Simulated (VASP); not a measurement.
Here is a VASP 6.6.1 calculation.

Contents of POSCAR:

```
SiO2
1.0
    4.9709000000      0.0000000000      0.0000000000
    0.0000000000      4.9709000000      0.0000000000
    0.0000000000      0.0000000000      6.9278000000
Si O
4 8
Direct
    0.3054739809      0.3054739809      0.0000000000
    0.1945260191      0.8054739809      0.2500000000
    0.6945260191      0.6945260191      0.5000000000
    0.8054739809      0.1945260191      0.7500000000
    0.2364627563      0.1167944302      0.1852238818
    0.3832055698      0.7364627563      0.4352238818
    0.7635372437      0.8832055698      0.6852238818
    0.6167944302      0.2635372437      0.9352238818
    0.7364627563      0.3832055698      0.5647761182
    0.8832055698      0.7635372437      0.3147761182
    0.2635372437      0.6167944302      0.0647761182
    0.1167944302      0.2364627563      0.8147761182
```

INCAR.step1

```
  PREC = Accurate
  ENCUT = 520
  ISMEAR = -1
  SIGMA = 0.02
  LREAL = F
  LASPH = T
  NELM = 80
  NBANDS = 44
  GGA = PE
  ALGO = Normal
  EDIFF = 1E-4
  LWAVE = T
  LCHARG = F
```

File INCAR.step2:

```
  PREC = Accurate
  ENCUT = 520
  EDIFF = 1E-8
  ISMEAR = -1
  SIGMA = 0.02
  LREAL = F
  LASPH = T
  NELM = 80
  ALGO = Normal
  ISIF = 2
  LWAVE = F
  LCHARG = F
  METAGGA = R2SCAN
  LMIXTAU = T
  LEFG = T
  NBANDS = 44
  ISTART = 1
```

Contents of KPOINTS:

```
regular mesh
0
Gamma
  5 5 4
```

Potentials or basis: VASP PAW PBE potentials, release 64 (Si, O).

Command:

```sh
$ cat potpaw_PBE.64/Si/POTCAR potpaw_PBE.64/O/POTCAR > POTCAR
$ cp INCAR.step1 INCAR
$ mpirun -np 1 vasp_std > vasp.out
$ cp INCAR.step2 INCAR
$ mpirun -np 1 vasp_std > vasp.out
```

(1) What does it give for the largest force?

(2) What does it give for the band gap on the k mesh?

(3) Predict the pressure.

## Answers

(1) 0.294 eV/Å.

(2) 6.27 eV.

(3) -3.3 GPa.

Caveat: the cell stands under tension; without QUAD_EFG the Cq values of the log hold for a quadrupole moment of 1 mb, not for the nuclei; the PAW data sets were made with another functional, which shifts forces and pressure a little.

The VASP run behind this (12 atoms in its input) took 8.5 min (wall time) on one MPI rank of Intel Xeon Platinum 8488C (Sapphire Rapids). The host was shared, so the time is rough.
